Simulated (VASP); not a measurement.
# Ca2Hf (Pn-3m) in VASP: relaxation of cell and atoms with PBE

Aim: the relaxation of cell and atoms of Ca2Hf with PBE.

Program: VASP 6.6.1. These are calculated values, not measurements. Logs are shortened: lines on timing, memory, paths and dates and some standing lists are left out, and cuts for length are marked.

## Step 1: The cell of the first run

It takes space group Pn-3m (No. 224, cubic). Conventional cell: a = 6.812 Å, b = 6.812 Å, c = 6.812 Å, α = 90.00°, β = 90.00°, γ = 90.00°. Ca (site symmetry -3m) has 2 Hf at 2.95 Å within 3.9 Å. Hf (site symmetry -43m) has 4 Ca at 2.95 Å within 3.9 Å.

## Step 2: Relaxation of cell and atoms, PBE

Input file INCAR:

```
SYSTEM = Ca2Hf
ALGO     = Fast           ! electronic algorithm
EDIFF    = 1E-7           ! SCF threshold, eV
EDIFFG   = -0.01          ! ionic threshold
ENCUT    = 600            ! plane-wave cutoff, eV
GGA      = PE             ! functional
IBRION   = 2              ! ionic algorithm
ISIF     = 3              ! what is computed and relaxed
ISMEAR   = 0              ! smearing method
LASPH    = .TRUE.         ! aspherical terms in the spheres
LCHARG   = .FALSE.        ! write CHGCAR
LREAL    = .FALSE.        ! projectors in reciprocal space
LWAVE    = .FALSE.        ! write WAVECAR
NELM     = 80             ! most SCF steps
NSW      = 100            ! ionic steps
PREC     = Accurate       ! precision mode
SIGMA    = 0.1            ! smearing width, eV
```

Input file KPOINTS:

```
k-points
0
G
  6 6 6
  0 0 0
```

Input file POSCAR:

```
Ca2Hf
1.0
    6.8124893653      0.0000000000      0.0000000000
    0.0000000000      6.8124893653      0.0000000000
    0.0000000000      0.0000000000      6.8124893653
Ca Hf
4 2
Direct
    0.2500000000      0.2500000000      0.2500000000
    0.2500000000      0.7500000000      0.7500000000
    0.7500000000      0.7500000000      0.2500000000
    0.7500000000      0.2500000000      0.7500000000
    0.0000000000      0.0000000000      0.0000000000
    0.5000000000      0.5000000000      0.5000000000
```

Potentials or basis: VASP PAW PBE potentials, release 64 (Ca_sv, Hf_pv).

Launch:

```console
$ cat potpaw_PBE.64/Ca_sv/POTCAR potpaw_PBE.64/Hf_pv/POTCAR > POTCAR
$ mpirun -np 1 vasp_std > vasp.out
```

OUTCAR:

```text
SYSTEM = Ca2Hf
   EDIFF = 1E-7
   EDIFFG = -0.01
   ENCUT = 600
   GGA = PE
   IBRION = 2
   ISIF = 3
   ISMEAR = 0
   LASPH = .TRUE.
   LREAL = .FALSE.
   NELM = 80
   NSW = 100
   PREC = Accurate

 ion  position               nearest neighbor table
   1  0.250  0.250  0.250-   5 2.95   6 2.95
   2  0.250  0.750  0.750-   5 2.95   6 2.95
   3  0.750  0.750  0.250-   5 2.95   6 2.95
   4  0.750  0.250  0.750-   5 2.95   6 2.95
   5  0.000  0.000  0.000-   1 2.95   2 2.95   3 2.95   4 2.95
   6  0.500  0.500  0.500-   1 2.95   2 2.95   3 2.95   4 2.95

  LATTYP: Found a simple cubic cell.
 ALAT       =     6.8124893653

  Lattice vectors:

 A1 = (   6.8124893653,   0.0000000000,   0.0000000000)
 A2 = (   0.0000000000,   6.8124893653,   0.0000000000)
 A3 = (   0.0000000000,   0.0000000000,   6.8124893653)

Analysis of symmetry for initial positions (statically):
=====================================================================
 Subroutine PRICEL returns:
 Original cell was already a primitive cell.

 Routine SETGRP: Setting up the symmetry group for a
 simple cubic supercell.

 Subroutine GETGRP returns: Found 48 space group operations
 (whereof 24 operations were pure point group operations)
 out of a pool of 48 trial point group operations.

The static configuration has the point symmetry T_d .
 The point group associated with its full space group is O_h .

Analysis of symmetry for dynamics (positions and initial velocities):
=====================================================================
 Subroutine PRICEL returns:
 Original cell was already a primitive cell.

 Routine SETGRP: Setting up the symmetry group for a
 simple cubic supercell.

 Subroutine GETGRP returns: Found 48 space group operations
 (whereof 24 operations were pure point group operations)
 out of a pool of 48 trial point group operations.

The dynamic configuration has the point symmetry T_d .
 The point group associated with its full space group is O_h .

 Subroutine INISYM returns: Found 48 space group operations
 (whereof 24 operations are pure point group operations),
 and found     1 'primitive' translations

----------------------------------------------------------------------------------------

                                     Primitive cell

  volume of cell :     316.1677

  direct lattice vectors                    reciprocal lattice vectors
     6.812489365  0.000000000  0.000000000     0.146789220  0.000000000  0.000000000
     0.000000000  6.812489365  0.000000000     0.000000000  0.146789220  0.000000000
     0.000000000  0.000000000  6.812489365     0.000000000  0.000000000  0.146789220

  length of vectors
     6.812489365  6.812489365  6.812489365     0.146789220  0.146789220  0.146789220

  position of ions in fractional coordinates (direct lattice)
     0.250000000  0.250000000  0.250000000
     0.250000000  0.750000000  0.750000000
     0.750000000  0.750000000  0.250000000
     0.750000000  0.250000000  0.750000000
     0.000000000  0.000000000  0.000000000
     0.500000000  0.500000000  0.500000000

  ion indices of the primitive-cell ions
   primitive index   ion index
                 1           1
                 2           2
                 3           3
                 4           4
                 5           5
                 6           6

----------------------------------------------------------------------------------------

 KPOINTS: k-points

Automatic generation of k-mesh.
 Grid dimensions read from file:
 generate k-points for:    6    6    6

 Generating k-lattice:

  Cartesian coordinates                     Fractional coordinates (reciprocal lattice)
     0.024464870  0.000000000  0.000000000     0.166666667  0.000000000  0.000000000
     0.000000000  0.024464870  0.000000000     0.000000000  0.166666667  0.000000000
     0.000000000  0.000000000  0.024464870     0.000000000  0.000000000  0.166666667

  Length of vectors
     0.024464870  0.024464870  0.024464870

  Shift w.r.t. Gamma in fractional coordinates (k-lattice)
     0.000000000  0.000000000  0.000000000

 Subroutine IBZKPT returns following result:
 ===========================================

 Found     20 irreducible k-points:

 Following reciprocal coordinates:
            Coordinates               Weight
  0.000000  0.000000  0.000000      1.000000
  0.166667  0.000000  0.000000      6.000000
  0.333333  0.000000  0.000000      6.000000
  0.500000  0.000000  0.000000      3.000000
  0.166667  0.166667  0.000000     12.000000
  0.333333  0.166667  0.000000     24.000000
[... 12 lines left out ...]
  0.500000  0.500000  0.333333      6.000000
  0.500000  0.500000  0.500000      1.000000
   k-points           NKPTS =     20   k-points in BZ     NKDIM =     20   number of bands    NBANDS=     36
   number of dos      NEDOS =    301   number of ions     NIONS =      6
   total plane-waves  NPLWV = 157464
   dimension x,y,z NGX =    54 NGY =   54 NGZ =   54
   dimension x,y,z NGXF=   108 NGYF=  108 NGZF=  108
   ions per type =               4   2
   NGX,Y,Z   is equivalent  to a cutoff of  13.18, 13.18, 13.18 a.u.
   NGXF,Y,Z  is equivalent  to a cutoff of  26.36, 26.36, 26.36 a.u.
 SYSTEM =  Ca2Hf
   PREC   = accura    normal or accurate (medium, high low for compatibility)
   ISTART =      0    job   : 0-new  1-cont  2-samecut
   ICHARG =      2    charge: 1-file 2-atom 10-const
   ISPIN  =      1    spin polarized calculation?
   LNONCOLLINEAR =      F non collinear calculations
   LSORBIT =      F    spin-orbit coupling
   LASPH  =      T    aspherical Exc in radial PAW
   ENCUT  =  600.0 eV  44.10 Ry    6.64 a.u.  13.61 13.61 13.61*2*pi/ulx,y,z
   NELM   =     80;   NELMIN=  2; NELMDL= -5     # of ELM steps
   EDIFF  = 0.1E-06   stopping-criterion for ELM
   LREAL  =      F    real-space projection
   EDIFFG = -.1E-01   stopping-criterion for IOM
   NSW    =    100    number of steps for IOM
   IBRION =      2    ionic relax: 0-MD 1-quasi-New 2-CG
   NFREE  =      1    steps in history (QN), initial steepest desc. (CG)
   ISIF   =      3    stress and relaxation
   ISYM   =      2    0-nonsym 1-usesym 2-fastsym
   POTIM  = 0.5000    time-step for ionic-motion
   TEBEG  =    0.0;   TEEND  =   0.0 temperature during run
   PSTRESS=    0.0 pullay stress
   NELECT =      60.0000    total number of electrons
   NUPDOWN=      -1.0000    fix difference up-down
   EMIN   =  10.00;   EMAX   =-10.00  energy-range for DOS
   EFERMI =   0.00;   METHOD = LEGACY
   ISMEAR =     0;   SIGMA  =   0.10  broadening in eV -4-tet -1-fermi 0-gaus
   EFERMI_NEDOS =   21; number of points for ismear=-14 and -15
   IALGO  =     68    algorithm
   IMIX   =      4    mixing-type and parameters
     AMIX     =   0.40;   BMIX     =  1.00
     AMIX_MAG =   1.60;   BMIX_MAG =  1.00
  volume/ion in A,a.u.               =      52.69       355.60
  Fermi-wavevector in a.u.,A,eV,Ry     =   0.940776  1.777808 12.041957  0.885059
  Thomas-Fermi vector in A             =   2.068221
   LORBIT       =      0    0 simple, 1 ext, 2 COOP (PROOUT), +10 PAW based schemes
   GGA     = PE    functional components
   LHFCALC =     F    Hartree Fock is set to
   AEXX    =    0.0000 exact exchange contribution
   IVDW    =     0    specifies the selected vdW correction
   LEPSILON=     F    determine dielectric tensor
   LRPA    =     F    only Hartree local field effects (RPA)
 conjugate gradient relaxation of ions
 non-spin polarized calculation
 RMM-DIIS sequential band-by-band and
 Gauss-broadening in eV      SIGMA  =   0.10
  energy-cutoff  :      600.00
  volume of cell :      316.17
 maximum number of plane-waves:     10635
   NGX = 27   NGY = 27   NGZ = 27

 number of electron      59.9999989 magnetization

 Free energy of the ion-electron system (eV)
  ---------------------------------------------------
  ext. energy  EPLUGINS =         0.00000000
  ---------------------------------------------------
  free energy    TOTEN  =       -15.49605901 eV

  energy without entropy =      -15.37195757  energy(sigma->0) =      -15.43400829

 E-fermi :   0.4151     XC(G=0):  -7.0454

 val. band max:        0.4150431270   @ k =   0.5000   0.3333   0.3333
 cond. band min:       0.4161060793   @ k =   0.5000   0.3333   0.3333
 fundamental gap:      0.0010629523
 Fermi energy:         0.4150750218

 k-point     1 :       0.0000    0.0000    0.0000
  band No.  band energies     occupation
      1     -41.1113      2.00000
      2     -41.1113      2.00000
      3     -41.1113      2.00000
      4     -41.1110      2.00000
      5     -30.8155      2.00000
      6     -30.8155      2.00000
[... 28 lines left out ...]
     35       1.1573      0.00000
     36       1.5943      0.00000

 k-point     2 :       0.1667    0.0000    0.0000
  band No.  band energies     occupation
      1     -41.1113      2.00000
      2     -41.1113      2.00000
      3     -41.1113      2.00000
      4     -41.1110      2.00000
      5     -30.8155      2.00000
      6     -30.8155      2.00000
[... 28 lines left out ...]
     35       0.9966      0.00000
     36       1.6424      0.00000

 k-point     3 :       0.3333    0.0000    0.0000
  band No.  band energies     occupation
      1     -41.1113      2.00000
      2     -41.1113      2.00000
      3     -41.1112      2.00000
      4     -41.1111      2.00000
      5     -30.8155      2.00000
      6     -30.8155      2.00000
[... 28 lines left out ...]
     35       1.0659      0.00000
     36       1.5061      0.00000
[... 586 lines left out ...]
 k-point    19 :       0.5000    0.5000    0.3333
  band No.  band energies     occupation
      1     -41.1115      2.00000
      2     -41.1115      2.00000
      3     -41.1114      2.00000
      4     -41.1105      2.00000
      5     -30.8156      2.00000
      6     -30.8156      2.00000
[... 28 lines left out ...]
     35       0.9115      0.00000
     36       1.2161      0.00000

 k-point    20 :       0.5000    0.5000    0.5000
  band No.  band energies     occupation
      1     -41.1115      2.00000
      2     -41.1115      2.00000
      3     -41.1115      2.00000
      4     -41.1104      2.00000
      5     -30.8156      2.00000
      6     -30.8156      2.00000
[... 28 lines left out ...]
     35       0.7692      0.00000
     36       1.3139      0.00000

------------------------ aborting loop because EDIFF is reached ----------------------------------------

  FORCE on cell =-STRESS in cart. coord.  units (eV):
  Direction    XX          YY          ZZ          XY          YZ          ZX
  --------------------------------------------------------------------------------------
  -------------------------------------------------------------------------------------
  Total       -0.0227532     -0.0227532     -0.0227532      0.0000000     -0.0000000      0.0000000
  in kB       -0.1153015     -0.1153015     -0.1153015      0.0000000     -0.0000000      0.0000000
  external PRESSURE =      -0.1153015 kB  Pullay stress =       0.0000000 kB

 VOLUME and BASIS-vectors are now :
 -----------------------------------------------------------------------------
  energy-cutoff  :      600.00
  volume of cell :      316.17
      direct lattice vectors                 reciprocal lattice vectors
     6.812489365  0.000000000  0.000000000     0.146789220  0.000000000  0.000000000
     0.000000000  6.812489365  0.000000000     0.000000000  0.146789220  0.000000000
     0.000000000  0.000000000  6.812489365     0.000000000  0.000000000  0.146789220

 POSITION                                       TOTAL-FORCE (eV/Angst)
 -----------------------------------------------------------------------------------
      1.70312      1.70312      1.70312         0.000000     -0.000000      0.000000
      1.70312      5.10937      5.10937        -0.000000      0.000000     -0.000000
      5.10937      5.10937      1.70312         0.000000     -0.000000      0.000000
      5.10937      1.70312      5.10937        -0.000000     -0.000000     -0.000000
      0.00000      0.00000      0.00000         0.000000     -0.000000     -0.000000
      3.40624      3.40624      3.40624         0.000000     -0.000000     -0.000000
 -----------------------------------------------------------------------------------
    total drift:                                0.000000      0.000000     -0.000000

  FREE ENERGIE OF THE ION-ELECTRON SYSTEM (eV)
  ---------------------------------------------------
  free  energy   TOTEN  =       -15.4960590103 eV

  energy  without entropy=      -15.3719575704  energy(sigma->0) =      -15.43400829

 reached required accuracy - stopping structural energy minimisation
```

Wall time 11 min (1 thread of Intel Xeon 6975P-C (Granite Rapids), shared host); peak memory 0.56 GiB.

What came out:

- Free energy: -15.4961 eV
- Pressure after relaxing: 0.0 GPa
- Band gap on the k mesh: zero (bands 30 and 31 overlap by 0.22 eV)

Final structure:
```
Ca Hf
1.0
     6.81249    0.00000    0.00000
     0.00000    6.81249    0.00000
     0.00000    0.00000    6.81249
Ca Hf
4 2
Direct
  0.25000 0.25000 0.25000
  0.25000 0.75000 0.75000
  0.75000 0.75000 0.25000
  0.75000 0.25000 0.75000
  0.00000 0.00000 0.00000
  0.50000 0.50000 0.50000
```

Caveat: the relaxation stopped at its first step, so nothing moved; spin-orbit coupling is left out, which moves the levels of the heavy elements.
